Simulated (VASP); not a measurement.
# CmTe2 (P-3m1) in VASP: further runs

The runs below take CmTe2 through single point, with PBEsol.

Everything below comes from runs of VASP 6.6.1. Logs are shortened: lines on timing, memory, paths and dates and some standing lists are left out, and cuts for length are marked.

## (1) The cell of the first run

It takes space group P-3m1 (No. 164, trigonal). Conventional cell: a = 4.751 Å, b = 4.751 Å, c = 7.665 Å, α = 90.00°, β = 90.00°, γ = 120.00°. Within 4.4 Å of Cm (site symmetry -3m) lie 6 Te at 3.36 Å. Te (site symmetry 3m) has 3 Cm at 3.36 Å within 4.4 Å.

## (2) Single point, PBEsol, collinear spin

INCAR

```
  PREC = Accurate
  ENCUT = 520
  EDIFF = 1E-6
  ISMEAR = 0
  SIGMA = 0.05
  LREAL = F
  LASPH = T
  NELM = 150
  ALGO = Normal
  ISIF = 2
  LWAVE = F
  LCHARG = F
  ISPIN = 2
  MAGMOM = 6 0 0
  LORBIT = 11
  LMAXMIX = 6
  GGA = PS
  NBANDS = 26
```

KPOINTS

```
regular mesh
0
Gamma
  6 6 4
```

POSCAR

```
CmTe2
1.0
    4.7513782777      0.0000000000      0.0000000000
   -2.3756891389      4.1148142915      0.0000000000
    0.0000000000      0.0000000000      7.6649592971
Cm Te
1 2
Direct
    0.0000000000      0.0000000000      0.0000000000
    0.3333333333      0.6666666667      0.2520000000
    0.6666666667      0.3333333333      0.7480000000
```

Potentials or basis: VASP PAW PBE potentials, release 64 (Cm, Te).

The run is started by

```
$ cat potpaw_PBE.64/Cm/POTCAR potpaw_PBE.64/Te/POTCAR > POTCAR
$ mpirun -np 1 vasp_std > vasp.out
```

OUTCAR:

```text
PREC = Accurate
   ENCUT = 520
   EDIFF = 1E-6
   ISMEAR = 0
   LREAL = F
   LASPH = T
   NELM = 150
   ISIF = 2
   ISPIN = 2
   LORBIT = 11
   GGA = PS

 ion  position               nearest neighbor table
   1  0.000  0.000  0.000-   2 3.36   3 3.36   3 3.36   2 3.36   3 3.36   2 3.36
   2  0.333  0.667  0.252-   1 3.36   1 3.36   1 3.36
   3  0.667  0.333  0.748-   1 3.36   1 3.36   1 3.36

  LATTYP: Found a hexagonal cell.
 ALAT       =     4.7513782777
 C/A-ratio  =     1.6132075472

  Lattice vectors:

 A1 = (   4.7513782777,   0.0000000000,   0.0000000000)
 A2 = (  -2.3756891389,   4.1148142915,   0.0000000000)
 A3 = (   0.0000000000,   0.0000000000,   7.6649592971)

Analysis of symmetry for initial positions (statically):
=====================================================================
 Subroutine PRICEL returns:
 Original cell was already a primitive cell.

 Routine SETGRP: Setting up the symmetry group for a
 hexagonal supercell.

 Subroutine GETGRP returns: Found 12 space group operations
 (whereof 12 operations were pure point group operations)
 out of a pool of 24 trial point group operations.

The static configuration has the point symmetry D_3d.

Analysis of symmetry for dynamics (positions and initial velocities):
=====================================================================
 Subroutine PRICEL returns:
 Original cell was already a primitive cell.

 Routine SETGRP: Setting up the symmetry group for a
 hexagonal supercell.

 Subroutine GETGRP returns: Found 12 space group operations
 (whereof 12 operations were pure point group operations)
 out of a pool of 24 trial point group operations.

The dynamic configuration has the point symmetry D_3d.

Analysis of structural, dynamic, and magnetic symmetry:
=====================================================================
 Subroutine PRICEL returns:
 Original cell was already a primitive cell.

 Routine SETGRP: Setting up the symmetry group for a
 hexagonal supercell.

 Subroutine GETGRP returns: Found 12 space group operations
 (whereof 12 operations were pure point group operations)
 out of a pool of 24 trial point group operations.

The overall configuration has the point symmetry D_3d.

 Subroutine INISYM returns: Found 12 space group operations
 (whereof 12 operations are pure point group operations),
 and found     1 'primitive' translations

----------------------------------------------------------------------------------------

                                     Primitive cell

  volume of cell :     149.8579

  direct lattice vectors                    reciprocal lattice vectors
     4.751378278  0.000000000  0.000000000     0.210465246  0.121512167  0.000000000
    -2.375689139  4.114814292  0.000000000     0.000000000  0.243024333  0.000000000
     0.000000000  0.000000000  7.664959297     0.000000000  0.000000000  0.130463837

  length of vectors
     4.751378278  4.751378278  7.664959297     0.243024333  0.243024333  0.130463837

  position of ions in fractional coordinates (direct lattice)
     0.000000000  0.000000000  0.000000000
     0.333333333  0.666666667  0.252000000
     0.666666667  0.333333333  0.748000000

  ion indices of the primitive-cell ions
   primitive index   ion index
                 1           1
                 2           2
                 3           3

----------------------------------------------------------------------------------------

 KPOINTS: regular mesh

Automatic generation of k-mesh.
 Grid dimensions read from file:
 generate k-points for:    6    6    4

 Generating k-lattice:

  Cartesian coordinates                     Fractional coordinates (reciprocal lattice)
     0.035077541  0.020252028  0.000000000     0.166666667 -0.000000000  0.000000000
     0.000000000  0.040504056  0.000000000     0.000000000  0.166666667  0.000000000
     0.000000000  0.000000000  0.032615959     0.000000000  0.000000000  0.250000000

  Length of vectors
     0.040504056  0.040504056  0.032615959

  Shift w.r.t. Gamma in fractional coordinates (k-lattice)
     0.000000000  0.000000000  0.000000000

 Subroutine IBZKPT returns following result:
 ===========================================

 Found     24 irreducible k-points:

 Following reciprocal coordinates:
            Coordinates               Weight
  0.000000  0.000000  0.000000      1.000000
  0.166667  0.000000  0.000000      6.000000
  0.333333  0.000000  0.000000      6.000000
  0.500000  0.000000  0.000000      3.000000
  0.166667  0.166667  0.000000      6.000000
  0.333333  0.166667  0.000000     12.000000
[... 16 lines left out ...]
  0.333333  0.166667  0.500000     12.000000
  0.333333  0.333333  0.500000      2.000000
   k-points           NKPTS =     24   k-points in BZ     NKDIM =     24   number of bands    NBANDS=     26
   number of dos      NEDOS =    301   number of ions     NIONS =      3
   total plane-waves  NPLWV =  77760
   dimension x,y,z NGX =    36 NGY =   36 NGZ =   60
   dimension x,y,z NGXF=    72 NGYF=   72 NGZF=  120
   ions per type =               1   2
   NGX,Y,Z   is equivalent  to a cutoff of  12.60, 12.60, 13.01 a.u.
   NGXF,Y,Z  is equivalent  to a cutoff of  25.19, 25.19, 26.03 a.u.
 SYSTEM =  unknown system
   PREC   = accura    normal or accurate (medium, high low for compatibility)
   ISTART =      0    job   : 0-new  1-cont  2-samecut
   ICHARG =      2    charge: 1-file 2-atom 10-const
   ISPIN  =      2    spin polarized calculation?
   LNONCOLLINEAR =      F non collinear calculations
   LSORBIT =      F    spin-orbit coupling
   LASPH  =      T    aspherical Exc in radial PAW
   ENCUT  =  520.0 eV  38.22 Ry    6.18 a.u.   8.83  8.83 14.25*2*pi/ulx,y,z
   NELM   =    150;   NELMIN=  2; NELMDL= -5     # of ELM steps
   EDIFF  = 0.1E-05   stopping-criterion for ELM
   LREAL  =      F    real-space projection
   EDIFFG = 0.1E-04   stopping-criterion for IOM
   NSW    =      0    number of steps for IOM
   IBRION =     -1    ionic relax: 0-MD 1-quasi-New 2-CG
   NFREE  =      0    steps in history (QN), initial steepest desc. (CG)
   ISIF   =      2    stress and relaxation
   ISYM   =      2    0-nonsym 1-usesym 2-fastsym
   POTIM  = 0.5000    time-step for ionic-motion
   TEBEG  =    0.0;   TEEND  =   0.0 temperature during run
   PSTRESS=    0.0 pullay stress
   NELECT =      30.0000    total number of electrons
   NUPDOWN=      -1.0000    fix difference up-down
   EMIN   =  10.00;   EMAX   =-10.00  energy-range for DOS
[... 5 lines left out ...]
     AMIX     =   0.40;   BMIX     =  1.00
     AMIX_MAG =   1.60;   BMIX_MAG =  1.00
  volume/ion in A,a.u.               =      49.95       337.10
  Fermi-wavevector in a.u.,A,eV,Ry     =   0.957684  1.809759 12.478689  0.917158
  Thomas-Fermi vector in A             =   2.086723
   LORBIT       =     11    0 simple, 1 ext, 2 COOP (PROOUT), +10 PAW based schemes
   GGA     = PS    functional components
   LHFCALC =     F    Hartree Fock is set to
   AEXX    =    0.0000 exact exchange contribution
   IVDW    =     0    specifies the selected vdW correction
   LEPSILON=     F    determine dielectric tensor
   LRPA    =     F    only Hartree local field effects (RPA)
 spin polarized calculation
 Gauss-broadening in eV      SIGMA  =   0.05
  energy-cutoff  :      520.00
  volume of cell :      149.86
 maximum number of plane-waves:      4080
 NGX is ok and might be reduce to    36
   NGX = 17   NGY = 17   NGZ = 29

 number of electron      30.0000001 magnetization       6.0863061

 Free energy of the ion-electron system (eV)
  ---------------------------------------------------
  ext. energy  EPLUGINS =         0.00000000
  ---------------------------------------------------
  free energy    TOTEN  =       -26.48673958 eV

  energy without entropy =      -26.48330680  energy(sigma->0) =      -26.48502319

 E-fermi :   1.8840     XC(G=0):  -7.8073

 val. band max:        1.8809910259   @ k =   0.0000   0.0000   0.0000
 cond. band min:       1.8956910114   @ k =   0.1667   0.0000   0.0000
 fundamental gap:      0.0146999856
 Fermi energy:         1.8839990462

 spin component 1

 k-point     1 :       0.0000    0.0000    0.0000
  band No.  band energies     occupation
      1     -49.8824      1.00000
      2     -19.6254      1.00000
      3     -19.5791      1.00000
      4     -19.5791      1.00000
      5      -7.7045      1.00000
      6      -7.1633      1.00000
[... 18 lines left out ...]
     25       6.3491      0.00000
     26       6.6095      0.00000

 k-point     2 :       0.1667    0.0000    0.0000
  band No.  band energies     occupation
      1     -49.8823      1.00000
      2     -19.6227      1.00000
      3     -19.5915      1.00000
      4     -19.5819      1.00000
      5      -7.5964      1.00000
      6      -7.1670      1.00000
[... 18 lines left out ...]
     25       6.4139      0.00000
     26       7.6411      0.00000

 k-point     3 :       0.3333    0.0000    0.0000
  band No.  band energies     occupation
      1     -49.8822      1.00000
      2     -19.6185      1.00000
      3     -19.6148      1.00000
      4     -19.5875      1.00000
      5      -7.3655      1.00000
      6      -7.1742      1.00000
[... 572 lines left out ...]
 k-point    23 :       0.3333    0.1667    0.5000
  band No.  band energies     occupation
      1     -49.8821      1.00000
      2     -19.6223      1.00000
      3     -19.6141      1.00000
      4     -19.5967      1.00000
      5      -7.2480      1.00000
      6      -7.1701      1.00000
[... 18 lines left out ...]
     25       7.0159      0.00000
     26       7.6732      0.00000

 k-point    24 :       0.3333    0.3333    0.5000
  band No.  band energies     occupation
      1     -49.8820      1.00000
      2     -19.6132      1.00000
      3     -19.6132      1.00000
      4     -19.6130      1.00000
      5      -7.1785      1.00000
      6      -7.1785      1.00000
[... 18 lines left out ...]
     25       6.9994      0.00000
     26       8.3105      0.00000
 Fermi energy:         1.8839990462

 spin component 2

 k-point     1 :       0.0000    0.0000    0.0000
  band No.  band energies     occupation
      1     -46.2282      1.00000
      2     -16.9748      1.00000
      3     -16.9119      1.00000
      4     -16.9119      1.00000
      5      -7.9400      1.00000
      6      -7.4107      1.00000
[... 18 lines left out ...]
     25       6.9682      0.00000
     26       6.9682      0.00000

 k-point     2 :       0.1667    0.0000    0.0000
  band No.  band energies     occupation
      1     -46.2281      1.00000
      2     -16.9696      1.00000
      3     -16.9318      1.00000
      4     -16.9160      1.00000
      5      -7.8331      1.00000
      6      -7.4194      1.00000
[... 18 lines left out ...]
     25       7.0933      0.00000
     26       7.9295      0.00000

 k-point     3 :       0.3333    0.0000    0.0000
  band No.  band energies     occupation
      1     -46.2278      1.00000
      2     -16.9723      1.00000
      3     -16.9578      1.00000
      4     -16.9243      1.00000
      5      -7.6106      1.00000
      6      -7.4329      1.00000
[... 572 lines left out ...]
 k-point    23 :       0.3333    0.1667    0.5000
  band No.  band energies     occupation
      1     -46.2276      1.00000
      2     -16.9805      1.00000
      3     -16.9535      1.00000
      4     -16.9389      1.00000
      5      -7.5109      1.00000
      6      -7.4195      1.00000
[... 18 lines left out ...]
     25       7.6171      0.00000
     26       8.2035      0.00000

 k-point    24 :       0.3333    0.3333    0.5000
  band No.  band energies     occupation
      1     -46.2276      1.00000
      2     -16.9656      1.00000
      3     -16.9656      1.00000
      4     -16.9510      1.00000
      5      -7.4371      1.00000
      6      -7.4371      1.00000
[... 18 lines left out ...]
     25       7.8531      0.00000
     26       8.7038      0.00000

------------------------ aborting loop because EDIFF is reached ----------------------------------------

  FORCE on cell =-STRESS in cart. coord.  units (eV):
  Direction    XX          YY          ZZ          XY          YZ          ZX
  --------------------------------------------------------------------------------------
  -------------------------------------------------------------------------------------
  Total       -6.3272899     -6.3272899     -6.0363691      0.0000000      0.0000000      0.0000000
  in kB      -67.6470117    -67.6470117    -64.5366873      0.0000000      0.0000000      0.0000000
  external PRESSURE =     -66.6102369 kB  Pullay stress =       0.0000000 kB

 VOLUME and BASIS-vectors are now :
 -----------------------------------------------------------------------------
  energy-cutoff  :      520.00
  volume of cell :      149.86
      direct lattice vectors                 reciprocal lattice vectors
     4.751378278  0.000000000  0.000000000     0.210465246  0.121512167  0.000000000
    -2.375689139  4.114814292  0.000000000     0.000000000  0.243024333  0.000000000
     0.000000000  0.000000000  7.664959297     0.000000000  0.000000000  0.130463837

 POSITION                                       TOTAL-FORCE (eV/Angst)
 -----------------------------------------------------------------------------------
      0.00000      0.00000      0.00000         0.000000      0.000000      0.000000
     -0.00000      2.74321      1.93157        -0.000000      0.000000     -1.324648
      2.37569      1.37160      5.73339        -0.000000     -0.000000      1.324648
 -----------------------------------------------------------------------------------
    total drift:                                0.000000      0.000000     -0.000000

  FREE ENERGIE OF THE ION-ELECTRON SYSTEM (eV)
  ---------------------------------------------------
  free  energy   TOTEN  =       -26.4867395815 eV

  energy  without entropy=      -26.4833068000  energy(sigma->0) =      -26.48502319

 total charge

# of ion       s       p       d       f       tot
--------------------------------------------------
    1        2.159   6.186   0.502   7.021  15.868
    2        1.380   1.931   0.008   0.000   3.319
    3        1.380   1.931   0.008   0.000   3.319
--------------------------------------------------
tot          4.918  10.048   0.519   7.021  22.506

 magnetization (x)

# of ion       s       p       d       f       tot
--------------------------------------------------
    1        0.031  -0.129   0.114   6.677   6.694
    2       -0.005  -0.247   0.001   0.000  -0.251
    3       -0.005  -0.247   0.001   0.000  -0.251
--------------------------------------------------
tot          0.021  -0.623   0.117   6.677   6.192
```

Run time: 4.1 min. Hardware: 1 thread of Intel Xeon 6975P-C (Granite Rapids), shared host; peak memory 0.4 GiB.

Results:

```yaml
Free_energy: -26.4867 eV
Pressure: -6.7 GPa
Largest_force: 1.325 eV/Å
Net_moment: 6.09 μB per cell
Site_moments: Cm +6.69; Te -0.25 μB
Valence_electrons_inside_the_program's_atomic_spheres: Cm 15.87; Te 3.32
```

Forces on the atoms (eV/Å):
```
Cm   0.000  0.000  0.000
Te   0.000  0.000 -1.325
Te   0.000  0.000  1.325
```

Caveat: the magnetic or orbital state may not be the lowest; the cell stands under tension; the PAW data sets were made with another functional, which shifts forces and pressure a little; spin-orbit coupling is left out, which moves the levels of the heavy elements; this functional lacks dispersion, which binds layers or chains, so the pressure and a relaxed spacing across them are unreliable.

(Continued in part 2 of 2.)
